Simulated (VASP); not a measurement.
# H (P6_3/mmc) in VASP: single point with PBE

Aim: the single point of H with PBE.

All numbers are computed with VASP 6.6.1; they aren't measurements. Logs are shortened: lines on timing, memory, paths and dates and some standing lists are left out, and cuts for length are marked.

### Step 1. The cell of the first run

Symmetry: P6_3/mmc, No. 194, hexagonal system. The conventional cell has a = 5.170 Å, b = 5.170 Å, c = 3.850 Å, α = 90.00°, β = 90.00°, γ = 120.00°. H (site symmetry -6m2) has 8 H at 3.55 to 3.85 Å within 4.7 Å.

### Step 2. Single point, PBE, collinear spin

INCAR reads:

```
ALGO     = All            # electronic algorithm
EDIFF    = 1E-6           # SCF threshold, eV
ENCUT    = 500            # plane-wave cutoff, eV
GGA      = PE             # functional
GGA_COMPAT= False        
ISEARCH  = 1            
ISIF     = 2              # what is computed and relaxed
ISMEAR   = 0              # smearing method
ISPIN    = 2              # spin polarisation
KPAR     = 4            
LASPH    = True           # aspherical terms in the spheres
LCHARG   = True           # write CHGCAR
LORBIT   = 11             # projections on sites
LREAL    = False          # projectors in reciprocal space
LVHAR    = True         
LWAVE    = False          # write WAVECAR
MAGMOM   = 1.03 1.03      # initial moments
NBANDS   = 12             # bands
NELECT   = 4.0          
NELM     = 300            # most SCF steps
PREC     = Accurate       # precision mode
SIGMA    = 0.1            # smearing width, eV
```

KPOINTS reads:

```
k-points
0
Gamma
  3 3 4
```

POSCAR reads:

```
H
1.0
    5.1702470185      0.0000000000      0.0000000000
   -2.5851235093      4.4775652619      0.0000000000
    0.0000000000      0.0000000000      3.8495250000
H
2
Direct
    0.3333333333      0.6666666667      0.2500000000
    0.6666666667      0.3333333333      0.7500000000
```

Potentials or basis: VASP PAW PBE potentials, release 64 (H).

Launch:

```sh
cat potpaw_PBE.64/H/POTCAR > POTCAR
mpirun -np 4 vasp_std > vasp.out
```

OUTCAR:

```text
EDIFF = 1E-6
   ENCUT = 500
   GGA = PE
   ISIF = 2
   ISMEAR = 0
   ISPIN = 2
   LASPH = True
   LORBIT = 11
   LREAL = False
   NELECT = 4.0
   NELM = 300
   PREC = Accurate

 ion  position               nearest neighbor table
   1  0.333  0.667  0.250-
   2  0.667  0.333  0.750-

  LATTYP: Found a hexagonal cell.
 ALAT       =     5.1702470185
 C/A-ratio  =     0.7445534007

  Lattice vectors:

 A1 = (   5.1702470185,   0.0000000000,   0.0000000000)
 A2 = (  -2.5851235093,   4.4775652619,   0.0000000000)
 A3 = (   0.0000000000,   0.0000000000,   3.8495250000)

Analysis of symmetry for initial positions (statically):
=====================================================================
 Subroutine PRICEL returns:
 Original cell was already a primitive cell.

 Routine SETGRP: Setting up the symmetry group for a
 hexagonal supercell.

 Subroutine GETGRP returns: Found 24 space group operations
 (whereof 12 operations were pure point group operations)
 out of a pool of 24 trial point group operations.

The static configuration has the point symmetry D_3d.
 The point group associated with its full space group is D_6h.

Analysis of symmetry for dynamics (positions and initial velocities):
=====================================================================
 Subroutine PRICEL returns:
 Original cell was already a primitive cell.

 Routine SETGRP: Setting up the symmetry group for a
 hexagonal supercell.

 Subroutine GETGRP returns: Found 24 space group operations
 (whereof 12 operations were pure point group operations)
 out of a pool of 24 trial point group operations.

The dynamic configuration has the point symmetry D_3d.
 The point group associated with its full space group is D_6h.

Analysis of structural, dynamic, and magnetic symmetry:
=====================================================================
 Subroutine PRICEL returns:
 Original cell was already a primitive cell.

 Routine SETGRP: Setting up the symmetry group for a
 hexagonal supercell.

 Subroutine GETGRP returns: Found 24 space group operations
 (whereof 12 operations were pure point group operations)
 out of a pool of 24 trial point group operations.

The overall configuration has the point symmetry D_3d.
 The point group associated with its full space group is D_6h.

 Subroutine INISYM returns: Found 24 space group operations
 (whereof 12 operations are pure point group operations),
 and found     1 'primitive' translations

----------------------------------------------------------------------------------------

                                     Primitive cell
[... 127 lines left out ...]
 cond. band min:       0.3818023233   @ k =   0.0000   0.0000   0.2500
 fundamental gap:      0.4403463693
 Fermi energy:         0.0013515588

 spin component 1

 k-point     1 :       0.0000    0.0000    0.0000
  band No.  band energies     occupation
      1      -9.1567      1.00000
      2      -7.2724      1.00000
      3      -1.1972      1.00000
      4       1.3225      0.00000
      5       1.3225      0.00000
      6       1.9179      0.00000
      7       1.9179      0.00000
      8       3.7820      0.00000
      9       3.9134      0.00000
     10       5.0807      0.00000
     11       9.6524      0.00000
     12      10.9779      0.00000
[... 106 lines left out ...]
 k-point     9 :       0.3333    0.3333    0.5000
  band No.  band energies     occupation
      1      -7.7453      1.00000
      2      -7.7453      1.00000
      3      -0.9750      1.00000
      4      -0.9750      1.00000
      5      -0.3690      1.00000
      6      -0.3690      1.00000
      7       3.9992      0.00000
      8       3.9992      0.00000
      9       6.2256      0.00000
     10       6.2256      0.00000
     11       6.5424      0.00000
     12       6.5424      0.00000
 Fermi energy:         0.0013515588

 spin component 2

 k-point     1 :       0.0000    0.0000    0.0000
  band No.  band energies     occupation
      1       0.8743      0.00000
      2       6.5477      0.00000
      3       6.5477      0.00000
      4       8.1797      0.00000
      5       8.7083      0.00000
      6       8.7083      0.00000
      7       8.4005      0.00000
      8      10.4311      0.00000
      9      13.5597      0.00000
     10      16.6311      0.00000
     11      16.6359      0.00000
     12      17.0142      0.00000
[... 106 lines left out ...]
 k-point     9 :       0.3333    0.3333    0.5000
  band No.  band energies     occupation
      1       3.6156      0.00000
      2       3.6156      0.00000
      3       5.3360      0.00000
      4       5.3360      0.00000
      5       7.4282      0.00000
      6       7.4282      0.00000
      7      13.1326      0.00000
      8      13.1326      0.00000
      9      13.4134      0.00000
     10      13.4134      0.00000
     11      14.7350      0.00000
     12      14.7350      0.00000

------------------------ aborting loop because EDIFF is reached ----------------------------------------

  FORCE on cell =-STRESS in cart. coord.  units (eV):
  Direction    XX          YY          ZZ          XY          YZ          ZX
  --------------------------------------------------------------------------------------
  -------------------------------------------------------------------------------------
  Total        3.1869937      3.1869937      4.5449548     -0.0000000      0.0000000     -0.0000000
  in kB       57.2969395     57.2969395     81.7108609     -0.0000000      0.0000000     -0.0000000
  external PRESSURE =      65.4349133 kB  Pullay stress =       0.0000000 kB

 VOLUME and BASIS-vectors are now :
 -----------------------------------------------------------------------------
  energy-cutoff  :      500.00
  volume of cell :       89.12
      direct lattice vectors                 reciprocal lattice vectors
     5.170247018  0.000000000  0.000000000     0.193414356  0.111667831  0.000000000
    -2.585123509  4.477565262  0.000000000     0.000000000  0.223335662  0.000000000
     0.000000000  0.000000000  3.849525000     0.000000000  0.000000000  0.259772310

 POSITION                                       TOTAL-FORCE (eV/Angst)
 -----------------------------------------------------------------------------------
     -0.00000      2.98504      0.96238        -0.000000      0.000000      0.000000
      2.58512      1.49252      2.88714         0.000000     -0.000000      0.000000
 -----------------------------------------------------------------------------------
    total drift:                               -0.000000      0.000000      0.000000

  FREE ENERGIE OF THE ION-ELECTRON SYSTEM (eV)
  ---------------------------------------------------
  free  energy   TOTEN  =        -2.2814965700 eV

  energy  without entropy=       -2.2726141162  energy(sigma->0) =       -2.27705534

 total charge

# of ion       s       p       d       tot
------------------------------------------
    1        0.396   0.006   0.000   0.402
    2        0.396   0.006   0.000   0.402
--------------------------------------------------
tot          0.793   0.011   0.000   0.804

 magnetization (x)

# of ion       s       p       d       tot
------------------------------------------
    1        0.396   0.006   0.000   0.402
    2        0.396   0.006   0.000   0.402
--------------------------------------------------
tot          0.793   0.011   0.000   0.804
```

OSZICAR:

```text
N       E                     dE             d eps       ncg     rms           ort
DAV:   1     0.894141323522E+01    0.89414E+01   -0.16527E+03   108   0.271E+02
DAV:   2     0.226369395361E+01   -0.66777E+01   -0.64646E+01   108   0.356E+01
DAV:   3     0.195231739451E+01   -0.31138E+00   -0.31043E+00   108   0.649E+00
DAV:   4     0.195121845926E+01   -0.10989E-02   -0.10988E-02   108   0.422E-01
DAV:   5     0.195121627279E+01   -0.21865E-05   -0.21865E-05   108   0.190E-02
SDA:   6    -0.187372828262E+01   -0.38249E+01   -0.21865E-05   108   0.688E+00   0.000E+00
CGA:   7    -0.222631413307E+01   -0.35259E+00   -0.35692E+00   108   0.110E+00  -0.649E-01
CGA:   8    -0.227467044445E+01   -0.48356E-01   -0.47946E-01   108   0.135E-01   0.114E-02
CGA:   9    -0.228100122552E+01   -0.63308E-02   -0.63332E-02   108   0.926E-03  -0.111E-04
CGA:  10    -0.228142801594E+01   -0.42679E-03   -0.42696E-03   108   0.101E-03  -0.840E-06
CGA:  11    -0.228148518406E+01   -0.57168E-04   -0.57248E-04   108   0.181E-04  -0.288E-06
CGA:  12    -0.228149531833E+01   -0.10134E-04   -0.10144E-04   108   0.233E-05  -0.395E-07
CGA:  13    -0.228149648403E+01   -0.11657E-05   -0.11660E-05   108   0.188E-06  -0.212E-08
CGA:  14    -0.228149657004E+01   -0.86014E-07   -0.86040E-07   108   0.112E-07  -0.286E-09
   1 F= -.22814966E+01 E0= -.22770553E+01  d E =-.888245E-02  mag=     4.0000
```

Run time: 16 s. Hardware: 4 MPI ranks of AMD EPYC 7R13 (Zen 3), shared host; peak memory 0.19 GiB.

What came out:

```
Free energy                                           : -2.2815 eV
Net moment                                            : 4.00 μB per cell
Site moments                                          : H +0.40 μB
Valence electrons inside the program's atomic spheres : H 0.40
```

Levels at points of the mesh, in eV from the Fermi level:
Spin up:
```
           k point  band 1  band 2  band 3  band 4  band 5  band 6  band 7  band 8
(0.00, 0.00, 0.00)   -9.16   -7.27   -1.20    1.32    1.32    1.92    1.92    3.78
(0.00, 0.00, 0.50)   -7.92   -7.92   -0.96   -0.96    3.73    3.73    3.73    3.73
```
Spin down:
```
           k point  band 1  band 2  band 3  band 4
(0.00, 0.00, 0.00)    0.87    6.55    6.55    8.18
(0.00, 0.00, 0.50)    3.31    3.31    8.79    8.79
```

Caveat: the k points lie up to 0.47 Å⁻¹ apart; the cell carries a net charge on a neutralising background, which shifts energy and pressure; the cell is charged against a uniform background, so pressure and absolute levels hang on convention; the nearest neighbours stand farther apart than a usual bond.
